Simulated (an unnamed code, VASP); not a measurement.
## Two plane-wave programs on HfTi3O8

The input INCAR:

```
SYSTEM = HfTi3O8
  PREC = Accurate
  ENCUT = 520
  EDIFF = 1E-6
  ISMEAR = 0
  SIGMA = 0.01
  LREAL = .False.
  LASPH = .True.
  NELM = 150
  ALGO = Normal
  ISIF = 2
  LWAVE = .False.
  LCHARG = .True.
  MAGMOM = 0 0 0 0 0 0 0 0 0 0 0 0 0 0 0 0 0 0 0 0 0 0 0 0 0 0 0 0 0 0 0 0 0 0 0 0
  LORBIT = 11
  LSORBIT = .True.
  GGA_COMPAT = .False.
  LORBMOM = .True.
  LMAXMIX = 4
  GGA = PE
  LVHAR = .True.
  NBANDS = 116
  KPAR = 8
```

KPOINTS

```
Automatic mesh
0
Gamma
  6 6 4
  0 0 0
```

POSCAR

```
HfTi3O8
1.0
    3.2798867935     -3.3033057611      0.0000000000
    3.2798867935      3.3033057611      0.0000000000
    0.0000000000      0.0000000000      6.0534624463
Ti O Hf
3 8 1
Direct
    0.5000000000      0.5000000000      0.2446299179
    0.0000000000      0.0000000000      0.0000000000
    0.5000000000      0.5000000000      0.7553700821
    0.1998449353      0.1998449353      0.2365565294
    0.8001550647      0.8001550647      0.2365565294
    0.6946327190      0.3053672810      0.0000000000
    0.3053672810      0.6946327190      0.0000000000
    0.1998449353      0.1998449353      0.7634434706
    0.8001550647      0.8001550647      0.7634434706
    0.6867176150      0.3132823850      0.5000000000
    0.3132823850      0.6867176150      0.5000000000
    0.0000000000      0.0000000000      0.5000000000
```

Input for the unnamed code:

```yaml
crystal:
  lattice:
    - [3.2798867935, -3.3033057611, 0.0]
    - [3.2798867935, 3.3033057611, 0.0]
    - [0.0, 0.0, 6.0534624463]
  atoms:
    - { symbol: Ti, position: [0.5, 0.5, 0.2446299179] }
    - { symbol: Ti, position: [0.0, 0.0, 0.0] }
    - { symbol: O, position: [0.1998449353, 0.1998449353, 0.2365565294] }
    - { symbol: O, position: [0.8001550647, 0.8001550647, 0.2365565294] }
    - { symbol: O, position: [0.694632719, 0.305367281, 0.0] }
    - { symbol: O, position: [0.305367281, 0.694632719, 0.0] }
    - { symbol: Ti, position: [0.5, 0.5, 0.7553700821] }
    - { symbol: Hf, position: [0.0, 0.0, 0.5] }
    - { symbol: O, position: [0.1998449353, 0.1998449353, 0.7634434706] }
    - { symbol: O, position: [0.8001550647, 0.8001550647, 0.7634434706] }
    - { symbol: O, position: [0.686717615, 0.313282385, 0.5] }
    - { symbol: O, position: [0.313282385, 0.686717615, 0.5] }
kpoints:
  mp_grid: { grid: [6, 6, 4] }
  band_path:
    path:
      - [0.0, 0.0, 0.0]
      - [-0.5, 0.5, 0.0]
      - [-0.496467788, 0.503532212, 0.0]
      - [0.496467788, 0.496467788, 0.0]
      - [0.0, 0.0, 0.5]
      - [0.496467788, 0.496467788, 0.5]
      - [-0.496467788, 0.503532212, 0.5]
      - [-0.5, 0.5, 0.5]
      - [0.0, 0.5, 0.0]
    npoints: 1
hamiltonian:
  xc: pbe
scf:
  occupations: { method: fixed }
  n_extra_bands: 14
magnetization:
  noncollinear: true
  spin_orbit: true
output:
  forces: true
  stress: true
  eigenvalues: true
```

Alike in both runs: task single point; functional PBE; k mesh 6 × 6 × 4; non-collinear spin, spin-orbit coupling.

```csv
,VASP,unnamed code
version,VASP 6.6.1,unnamed code
potentials or method,"VASP PAW PBE potentials, release 64 (Ti_sv, O, Hf_pv)","plane waves, PAW"
plane-wave cutoff (eV),520,420
occupations,"gaussian, width 0.01 eV",fixed
valence electrons in the cell,94,110
```

```tsv
	VASP	unnamed code	unnamed code less VASP
pressure (GPa)	4.9	5.1	+0.19
rms of the force components (eV/Å)	0.059	0.024	-0.0351
```

VASP's potentials hold 94 valence electrons a cell and the unnamed code's 110, so a difference there can come from the potentials and not from the codes.

How long it took:

- unnamed code: 11 s of wall time on 1 NVIDIA H100 GPU, with 2 threads of an AMD EPYC 7R13 (Zen 3).

Each run was timed once on a shared host, so it is rough. A run may also have computed things that aren't shown. The unnamed code was a development build. These times show the scale of the cost.
